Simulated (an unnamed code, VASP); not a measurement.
One calculation of MoSe2, two programs

INCAR

```
SYSTEM = MoSe2
PREC     = Accurate       ! precision mode
ENCUT    = 400            ! plane-wave cutoff, eV
EDIFF    = 1E-6           ! SCF threshold, eV
ISMEAR   = 0              ! smearing method
SIGMA    = 0.02           ! smearing width, eV
LREAL    = .False.        ! projectors in reciprocal space
LASPH    = .True.         ! aspherical terms in the spheres
NELM     = 120            ! most SCF steps
ALGO     = Normal         ! electronic algorithm
ISIF     = 2              ! what is computed and relaxed
LWAVE    = .False.        ! write WAVECAR
LCHARG   = .False.        ! write CHGCAR
LDIPOL   = .True.       
IDIPOL   = 3            
DIPOL    = 0.5 0.5 0.500
GGA      = PE             ! functional
IVDW     = 12             ! dispersion correction
NBANDS   = 20             ! bands
GGA_COMPAT= .False.      
NELMDL   = -8
```

The input KPOINTS:

```
Automatic mesh
0
Gamma
  9 9 1
  0 0 0
```

The input POSCAR:

```
MoSe2
1.0
    3.2820000000      0.0000000000      0.0000000000
   -1.6410000000      2.8422953752      0.0000000000
    0.0000000000      0.0000000000     32.6832869434
Se Mo
2 1
Direct
    0.3333333333      0.6666666667      0.4469645365
    0.3333333333      0.6666666667      0.5530126218
    0.0000000000      0.0000000000      0.4999876162
```

Input for the unnamed code:

```yaml
crystal:
  lattice:
    - [3.282, 0.0, 0.0]
    - [-1.641, 2.8422953752, 0.0]
    - [0.0, 0.0, 32.6832869434]
  atoms:
    - { symbol: Se, position: [0.3333333333, 0.6666666667, 0.4469645365] }
    - { symbol: Mo, position: [0.0, 0.0, 0.4999876162] }
    - { symbol: Se, position: [0.3333333333, 0.6666666667, 0.5530126218] }
  periodic: [true, true, false]
basis:
  ecutwfc: 420
kpoints:
  mp_grid: { grid: [9, 9, 1] }
hamiltonian:
  xc: pbe
  pseudopotentials: { kind: paw, paw: { folder: soft_1 } }
  dispersion: d3bj
scf:
  occupations: { method: gaussian, width: 0.02 }
output:
  forces: true
  stress: true
  eigenvalues: true
```

Alike in both runs: task single point; functional PBE; dispersion D3(BJ); k mesh 9 × 9 × 1; occupations gaussian, width 0.02 eV; no spin polarisation.

|  | VASP | unnamed code |
| --- | --- | --- |
| version | VASP 6.6.1 | unnamed code |
| potentials or method | VASP PAW PBE potentials, release 64 (Se, Mo_sv), cutoff 400 eV | scalar-relativistic, plane waves, PAW |
| valence electrons in the cell | 26 | 46 |

```tsv
	VASP	unnamed code	unnamed code less VASP
gap on the k mesh at the Fermi level (eV)	1.45	1.44	-0.003
least direct gap on the mesh (eV)	1.62	1.62	-0.001
rms of the force components (eV/Å)	0.399	0.416	+0.0164
```

VASP's potentials hold 26 valence electrons a cell and the unnamed code's 46, so a difference there can come from the potentials and not from the codes. The unnamed code's warnings: structure snapped to symmetry.

Run times:

|  | unnamed code | VASP |
| --- | --- | --- |
| wall time | 11 s | not given |
| run on | 2 threads | 1 core |
| processor | Arm Neoverse N1 | Intel Xeon Platinum 8259CL (Skylake/Cascade Lake) |
| launch command | `dft run input.yaml --threads 2 --pin off --max-ram 6144MiB --backend cpu --events-out ev --progress --plain --runs-dir out` | `mpirun -np 1 vasp_std > vasp.out` |

Each time is that of a single run on a host shared with other jobs, which can slow it. A time includes anything else that the run computed. The unnamed code was a development build. These times show the scale of the cost.
